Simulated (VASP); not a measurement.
# NbCu in VASP: notebook

NbCu is run at these levels: PBE; tasks: single point.

All numbers are computed with VASP 6.6.1; they aren't measurements. Logs are shortened: lines on timing, memory, paths and dates and some standing lists are left out, and cuts for length are marked.

## 1. The cell of the first run

It takes space group Fm-3m (No. 225, cubic). The conventional cell has a = 5.124 Å, b = 5.124 Å, c = 5.124 Å, α = 90.00°, β = 90.00°, γ = 90.00°. Nb (site symmetry m-3m) has 6 Cu at 2.56 Å within 3.4 Å. Cu (site symmetry m-3m) has 6 Nb at 2.56 Å within 3.4 Å.

## 2. Single point, PBE

INCAR

```
  PREC = Accurate
  ENCUT = 520
  EDIFF = 1E-7
  ISMEAR = -1
  SIGMA = 0.05
  LREAL = F
  LASPH = T
  NELM = 100
  ALGO = Normal
  ISIF = 2
  LWAVE = F
  LCHARG = F
  GGA = PE
  NBANDS = 19
```

KPOINTS

```
regular mesh
0
Gamma
  9 9 9
```

POSCAR

```
NbCu
1.0
    0.0000000000      2.5622100000      2.5622100000
    2.5622100000      0.0000000000      2.5622100000
    2.5622100000      2.5622100000      0.0000000000
Nb Cu
1 1
Direct
    0.0000000000      0.0000000000      0.0000000000
    0.5000000000      0.5000000000      0.5000000000
```

Potentials or basis: VASP PAW PBE potentials, release 64 (Nb_sv, Cu).

Run with:

```bash
> cat potpaw_PBE.64/Nb_sv/POTCAR potpaw_PBE.64/Cu/POTCAR > POTCAR
> mpirun -np 1 vasp_std > vasp.out
```

OUTCAR:

```text
PREC = Accurate
   ENCUT = 520
   EDIFF = 1E-7
   ISMEAR = -1
   LREAL = F
   LASPH = T
   NELM = 100
   ISIF = 2
   GGA = PE

 ion  position               nearest neighbor table
   1  0.000  0.000  0.000-   2 2.56   2 2.56   2 2.56   2 2.56   2 2.56   2 2.56
   2  0.500  0.500  0.500-   1 2.56   1 2.56   1 2.56   1 2.56   1 2.56   1 2.56

  LATTYP: Found a face centered cubic cell.
 ALAT       =     5.1244200000

  Lattice vectors:

 A1 = (   0.0000000000,   2.5622100000,   2.5622100000)
 A2 = (   2.5622100000,   0.0000000000,   2.5622100000)
 A3 = (   2.5622100000,   2.5622100000,   0.0000000000)

Analysis of symmetry for initial positions (statically):
=====================================================================
 Subroutine PRICEL returns:
 Original cell was already a primitive cell.

 Routine SETGRP: Setting up the symmetry group for a
 face centered cubic supercell.

 Subroutine GETGRP returns: Found 48 space group operations
 (whereof 48 operations were pure point group operations)
 out of a pool of 48 trial point group operations.

The static configuration has the point symmetry O_h .

Analysis of symmetry for dynamics (positions and initial velocities):
=====================================================================
 Subroutine PRICEL returns:
 Original cell was already a primitive cell.

 Routine SETGRP: Setting up the symmetry group for a
 face centered cubic supercell.

 Subroutine GETGRP returns: Found 48 space group operations
 (whereof 48 operations were pure point group operations)
 out of a pool of 48 trial point group operations.

The dynamic configuration has the point symmetry O_h .

 Subroutine INISYM returns: Found 48 space group operations
 (whereof 48 operations are pure point group operations),
 and found     1 'primitive' translations

----------------------------------------------------------------------------------------

                                     Primitive cell

  volume of cell :      33.6414

  direct lattice vectors                    reciprocal lattice vectors
     0.000000000  2.562210000  2.562210000    -0.195144036  0.195144036  0.195144036
     2.562210000  0.000000000  2.562210000     0.195144036 -0.195144036  0.195144036
     2.562210000  2.562210000  0.000000000     0.195144036  0.195144036 -0.195144036

  length of vectors
     3.623512132  3.623512132  3.623512132     0.337999385  0.337999385  0.337999385

  position of ions in fractional coordinates (direct lattice)
     0.000000000  0.000000000  0.000000000
     0.500000000  0.500000000  0.500000000

  ion indices of the primitive-cell ions
   primitive index   ion index
                 1           1
                 2           2

----------------------------------------------------------------------------------------

 KPOINTS: regular mesh

Automatic generation of k-mesh.
 Grid dimensions read from file:
 generate k-points for:    9    9    9

 Generating k-lattice:

  Cartesian coordinates                     Fractional coordinates (reciprocal lattice)
    -0.021682671  0.021682671  0.021682671     0.111111111  0.000000000  0.000000000
     0.021682671 -0.021682671  0.021682671     0.000000000  0.111111111  0.000000000
     0.021682671  0.021682671 -0.021682671     0.000000000  0.000000000  0.111111111

  Length of vectors
     0.037555487  0.037555487  0.037555487

  Shift w.r.t. Gamma in fractional coordinates (k-lattice)
     0.000000000  0.000000000  0.000000000

 Subroutine IBZKPT returns following result:
 ===========================================

 Found     35 irreducible k-points:

 Following reciprocal coordinates:
            Coordinates               Weight
  0.000000  0.000000  0.000000      1.000000
  0.111111  0.000000  0.000000      8.000000
  0.222222  0.000000  0.000000      8.000000
  0.333333  0.000000  0.000000      8.000000
  0.444444  0.000000  0.000000      8.000000
  0.111111  0.111111  0.000000      6.000000
[... 16 lines left out ...]
 -0.333333  0.333333  0.000000     12.000000
  0.444444  0.444444  0.000000      6.000000
 [... further k-points ...]
   k-points           NKPTS =     35   k-points in BZ     NKDIM =     35   number of bands    NBANDS=     19
   number of dos      NEDOS =    301   number of ions     NIONS =      2
   total plane-waves  NPLWV =  21952
   dimension x,y,z NGX =    28 NGY =   28 NGZ =   28
   dimension x,y,z NGXF=    56 NGYF=   56 NGZF=   56
   ions per type =               1   1
   NGX,Y,Z   is equivalent  to a cutoff of  12.85, 12.85, 12.85 a.u.
   NGXF,Y,Z  is equivalent  to a cutoff of  25.69, 25.69, 25.69 a.u.
 SYSTEM =  unknown system
   PREC   = accura    normal or accurate (medium, high low for compatibility)
   ISTART =      0    job   : 0-new  1-cont  2-samecut
   ICHARG =      2    charge: 1-file 2-atom 10-const
   ISPIN  =      1    spin polarized calculation?
   LNONCOLLINEAR =      F non collinear calculations
   LSORBIT =      F    spin-orbit coupling
   LASPH  =      T    aspherical Exc in radial PAW
   ENCUT  =  520.0 eV  38.22 Ry    6.18 a.u.   6.74  6.74  6.74*2*pi/ulx,y,z
   NELM   =    100;   NELMIN=  2; NELMDL= -5     # of ELM steps
   EDIFF  = 0.1E-06   stopping-criterion for ELM
   LREAL  =      F    real-space projection
   EDIFFG = 0.1E-05   stopping-criterion for IOM
   NSW    =      0    number of steps for IOM
   IBRION =     -1    ionic relax: 0-MD 1-quasi-New 2-CG
   NFREE  =      0    steps in history (QN), initial steepest desc. (CG)
   ISIF   =      2    stress and relaxation
   ISYM   =      2    0-nonsym 1-usesym 2-fastsym
   POTIM  = 0.5000    time-step for ionic-motion
   TEBEG  =    0.0;   TEEND  =   0.0 temperature during run
   PSTRESS=    0.0 pullay stress
   NELECT =      24.0000    total number of electrons
   NUPDOWN=      -1.0000    fix difference up-down
   EMIN   =  10.00;   EMAX   =-10.00  energy-range for DOS
   EFERMI =   0.00;   METHOD = LEGACY
   ISMEAR =    -1;   SIGMA  =   0.05  broadening in eV -4-tet -1-fermi 0-gaus
   EFERMI_NEDOS =   21; number of points for ismear=-14 and -15
   IALGO  =     38    algorithm
   IMIX   =      4    mixing-type and parameters
     AMIX     =   0.40;   BMIX     =  1.00
     AMIX_MAG =   1.60;   BMIX_MAG =  1.00
  volume/ion in A,a.u.               =      16.82       113.51
  Fermi-wavevector in a.u.,A,eV,Ry     =   1.462808  2.764305 29.113827  2.139806
  Thomas-Fermi vector in A             =   2.578977
   LORBIT       =      0    0 simple, 1 ext, 2 COOP (PROOUT), +10 PAW based schemes
   GGA     = PE    functional components
   LHFCALC =     F    Hartree Fock is set to
   AEXX    =    0.0000 exact exchange contribution
   IVDW    =     0    specifies the selected vdW correction
   LEPSILON=     F    determine dielectric tensor
   LRPA    =     F    only Hartree local field effects (RPA)
 non-spin polarized calculation
  energy-cutoff  :      520.00
  volume of cell :       33.64
 maximum number of plane-waves:       917
   NGX = 13   NGY = 13   NGZ = 13

 number of electron      23.9999991 magnetization

 Free energy of the ion-electron system (eV)
  ---------------------------------------------------
  ext. energy  EPLUGINS =         0.00000000
  ---------------------------------------------------
  free energy    TOTEN  =       -12.47819202 eV

  energy without entropy =      -12.45290574  energy(sigma->0) =      -12.46554888

 E-fermi :   8.4100     XC(G=0): -11.9140

 val. band max:        8.3993158481   @ k =   0.4444   0.3333   0.1111
 cond. band min:       8.4319528769   @ k =  -0.4444   0.4444   0.0000
 fundamental gap:      0.0326370288
 Fermi energy:         8.4099675151

 k-point     1 :       0.0000    0.0000    0.0000
  band No.  band energies     occupation
      1     -46.7115      2.00000
      2     -22.6510      2.00000
      3     -22.6510      2.00000
      4     -22.6510      2.00000
      5       1.3739      2.00000
      6       4.1337      2.00000
[... 11 lines left out ...]
     18      17.2757      0.00000
     19      17.8871      0.00000

 k-point     2 :       0.1111    0.0000    0.0000
  band No.  band energies     occupation
      1     -46.7096      2.00000
      2     -22.6733      2.00000
      3     -22.6549      2.00000
      4     -22.6549      2.00000
      5       1.6380      2.00000
      6       4.2118      2.00000
[... 11 lines left out ...]
     18      17.8680      0.00000
     19      18.2893      0.00000

 k-point     3 :       0.2222    0.0000    0.0000
  band No.  band energies     occupation
      1     -46.7047      2.00000
      2     -22.7292      2.00000
      3     -22.6648      2.00000
      4     -22.6648      2.00000
      5       2.3886      2.00000
      6       4.4327      2.00000
[... 11 lines left out ...]
     18      19.2199      0.00000
     19      19.2199      0.00000

 k-point     4 :       0.3333    0.0000    0.0000
  band No.  band energies     occupation
      1     -46.6992      2.00000
      2     -22.7921      2.00000
      3     -22.6760      2.00000
      4     -22.6760      2.00000
      5       3.4767      2.00000
      6       4.5548      2.00000
[... 11 lines left out ...]
     18      20.3983      0.00000
     19      20.3983      0.00000

 k-point     5 :       0.4444    0.0000    0.0000
  band No.  band energies     occupation
      1     -46.6955      2.00000
      2     -22.8327      2.00000
      3     -22.6833      2.00000
      4     -22.6833      2.00000
      5       4.4285      2.00000
      6       4.7402      2.00000
[... 11 lines left out ...]
     18      20.1558      0.00000
     19      20.1558      0.00000

 k-point     6 :       0.1111    0.1111    0.0000
  band No.  band energies     occupation
      1     -46.7090      2.00000
      2     -22.6747      2.00000
      3     -22.6590      2.00000
      4     -22.6590      2.00000
      5       1.7178      2.00000
      6       4.1728      2.00000
[... 11 lines left out ...]
     18      17.7597      0.00000
     19      18.4464      0.00000

 k-point     7 :       0.2222    0.1111    0.0000
  band No.  band energies     occupation
      1     -46.7051      2.00000
      2     -22.7155      2.00000
      3     -22.6690      2.00000
      4     -22.6673      2.00000
      5       2.2814      2.00000
      6       4.2835      2.00000
[... 11 lines left out ...]
     18      18.8810      0.00000
     19      19.3276      0.00000

 k-point     8 :       0.3333    0.1111    0.0000
  band No.  band energies     occupation
      1     -46.6998      2.00000
      2     -22.7725      2.00000
      3     -22.6802      2.00000
      4     -22.6798      2.00000
      5       3.2201      2.00000
      6       4.3805      2.00000
[... 256 lines left out ...]
 k-point    20 :       0.3333    0.3333    0.0000
  band No.  band energies     occupation
      1     -46.6958      2.00000
      2     -22.7838      2.00000
      3     -22.7016      2.00000
      4     -22.7016      2.00000
      5       3.5244      2.00000
      6       3.8772      2.00000
[... 11 lines left out ...]
     18      17.1194      0.00000
     19      19.8703      0.00000

 k-point    21 :       0.4444    0.3333    0.0000
  band No.  band energies     occupation
      1     -46.6930      2.00000
      2     -22.8012      2.00000
      3     -22.7177      2.00000
      4     -22.7088      2.00000
      5       3.8668      2.00000
      6       4.0066      2.00000
[... 11 lines left out ...]
     18      16.0837      0.00000
     19      20.5364      0.00000

 k-point    22 :      -0.4444    0.3333    0.0000
  band No.  band energies     occupation
      1     -46.6914      2.00000
      2     -22.7983      2.00000
      3     -22.7458      2.00000
      4     -22.7086      2.00000
      5       4.0507      2.00000
      6       4.6232      2.00000
[... 11 lines left out ...]
     18      15.6135      0.00000
     19      20.5511      0.00000

 k-point    23 :      -0.3333    0.3333    0.0000
  band No.  band energies     occupation
      1     -46.6917      2.00000
      2     -22.7783      2.00000
      3     -22.7709      2.00000
      4     -22.7011      2.00000
      5       4.2907      2.00000
      6       4.6196      2.00000
[... 11 lines left out ...]
     18      17.1564      0.00000
     19      20.0687      0.00000

 k-point    24 :       0.4444    0.4444    0.0000
  band No.  band energies     occupation
      1     -46.6915      2.00000
      2     -22.8145      2.00000
      3     -22.7162      2.00000
      4     -22.7162      2.00000
      5       3.7122      2.00000
      6       4.0440      2.00000
[... 11 lines left out ...]
     18      15.0528      0.00000
     19      20.3791      0.00000

 [... further k-points ...]

------------------------ aborting loop because EDIFF is reached ----------------------------------------

  FORCE on cell =-STRESS in cart. coord.  units (eV):
  Direction    XX          YY          ZZ          XY          YZ          ZX
  --------------------------------------------------------------------------------------
  -------------------------------------------------------------------------------------
  Total       -0.0013779     -0.0013779     -0.0013779     -0.0000000      0.0000000      0.0000000
  in kB       -0.0656216     -0.0656216     -0.0656216     -0.0000000      0.0000000      0.0000000
  external PRESSURE =      -0.0656216 kB  Pullay stress =       0.0000000 kB

 VOLUME and BASIS-vectors are now :
 -----------------------------------------------------------------------------
  energy-cutoff  :      520.00
  volume of cell :       33.64
      direct lattice vectors                 reciprocal lattice vectors
     0.000000000  2.562210000  2.562210000    -0.195144036  0.195144036  0.195144036
     2.562210000  0.000000000  2.562210000     0.195144036 -0.195144036  0.195144036
     2.562210000  2.562210000  0.000000000     0.195144036  0.195144036 -0.195144036

 POSITION                                       TOTAL-FORCE (eV/Angst)
 -----------------------------------------------------------------------------------
      0.00000      0.00000      0.00000        -0.000000     -0.000000     -0.000000
      2.56221      2.56221      2.56221         0.000000      0.000000      0.000000
 -----------------------------------------------------------------------------------
    total drift:                                0.000000      0.000000      0.000000

  FREE ENERGIE OF THE ION-ELECTRON SYSTEM (eV)
  ---------------------------------------------------
  free  energy   TOTEN  =       -12.4781920243 eV

  energy  without entropy=      -12.4529057432  energy(sigma->0) =      -12.46554888
```

It took 48 s on 1 thread of Intel Xeon 8259CL, shared host; peak memory 0.17 GiB.

What came out:

```yaml
Free_energy: -12.4782 eV
Pressure: 0.0 GPa
Band_gap_on_the_k_mesh: zero (bands 12 and 13 overlap by 1.84 eV)
```

## 3. Single point, PBE (17.16 Å³/atom)

This run uses another cell than the first one, of 17.16 Å³/atom.

INCAR

```
ALGO = Fast
EDIFF = 1E-6
ENCUT = 520
GGA = PE
ISIF = 2
ISMEAR = -1
LASPH = True
LCHARG = False
LREAL = False
LWAVE = False
NBANDS = 19
NELM = 100
PREC = Accurate
SIGMA = 0.05
```

KPOINTS

```
k-points
0
Gamma
  9 9 9
```

POSCAR

```
NbCu
1.0
    0.0000000000      2.5791787727      2.5791787727
    2.5791787727      0.0000000000      2.5791787727
    2.5791787727      2.5791787727      0.0000000000
Nb Cu
1 1
Direct
    0.0000000000      0.0000000000      0.0000000000
    0.5000000000      0.5000000000      0.5000000000
```

Potentials or basis: VASP PAW PBE potentials, release 64 (Nb_sv, Cu).

Run with:

```bash
> cat potpaw_PBE.64/Nb_sv/POTCAR potpaw_PBE.64/Cu/POTCAR > POTCAR
> mpirun -np 1 vasp_std > vasp.out
```

Run time: 52 s. Hardware: 1 thread of Intel Xeon 8259CL, shared host; peak memory 0.17 GiB.

It converged, with:

```
Free energy            : -12.4727 eV
Pressure               : -2.7 GPa
Band gap on the k mesh : zero (bands 12 and 13 overlap by 1.78 eV)
```

Levels at points of the mesh, in eV from the Fermi level:
| k point | band 9 | band 10 | band 11 | band 12 | band 13 | band 14 | band 15 | band 16 |
| --- | --- | --- | --- | --- | --- | --- | --- | --- |
| (0.00, 0.00, 0.00) | -3.88 | -3.88 | 0.99 | 0.99 | 0.99 | 2.31 | 2.31 | 8.76 |

## 4. Single point, PBE (atoms moved at random)

INCAR

```
SYSTEM = NbCu
ALGO = Fast ; EDIFF = 1E-6
ENCUT = 520 ; GGA = PE
ISIF = 2 ; ISMEAR = -1
LASPH = .TRUE. ; LCHARG = .FALSE.
LREAL = .FALSE. ; LWAVE = .FALSE.
NBANDS = 19 ; NELM = 100
PREC = Accurate ; SIGMA = 0.05
```

KPOINTS

```
k-points
0
G
  9 9 9
  0 0 0
```

POSCAR

```
NbCu
1.0
    0.0000000000      2.5622100000      2.5622100000
    2.5622100000      0.0000000000      2.5622100000
    2.5622100000      2.5622100000      0.0000000000
Nb Cu
1 1
Direct
   -0.0043120000     -0.0053600000      0.0038480000
    0.4939340000      0.4882300000      0.5027310000
```

Run with:

```bash
> cat potpaw_PBE.64/Nb_sv/POTCAR potpaw_PBE.64/Cu/POTCAR > POTCAR
> mpirun -np 1 vasp_std > vasp.out
```

Wall time 11 min (1 thread of Intel Xeon 8259CL, shared host); peak memory 0.35 GiB.

It converged, with:

* Free energy: -12.4759 eV
* Pressure: 0.1 GPa
* Largest force: 0.154 eV/Å
* Band gap on the k mesh: zero (bands 12 and 13 overlap by 1.83 eV)

Forces on the atoms (eV/Å):
```
Nb  -0.101 -0.038 -0.110
Cu   0.101  0.038  0.110
```

Levels at points of the mesh, in eV from the Fermi level:
```csv
k point,band 8,band 9,band 10,band 11,band 12,band 13,band 14,band 15,band 16,band 17
"(0.00, 0.00, 0.00)",-3.97,-3.97,-3.96,1.01,1.02,1.02,2.38,2.38,8.87,8.87
```

Caveat: the cell differs from its parent crystal (atoms moved at random).

## 5. The runs side by side

```tsv
cell	gap on the mesh (eV)	pressure (GPa)
a = 3.624 Å, angles 60.0°, 2 atoms, atomic positions A	none	0.0
a = 3.648 Å, angles 60.0°, 2 atoms, atomic positions A	none	-2.7
a = 3.624 Å, angles 60.0°, 2 atoms, atomic positions B	none	0.1
```

Alike in all rows: task single point; level PBE; potentials or basis VASP PAW PBE potentials, release 64 (Nb_sv, Cu); no spin polarisation; k mesh 9 × 9 × 9; cutoff (eV) 520; smearing fermi-dirac 0.05 eV.

Total energies depend on the potentials used, so only differences within one code and one set of settings carry meaning.
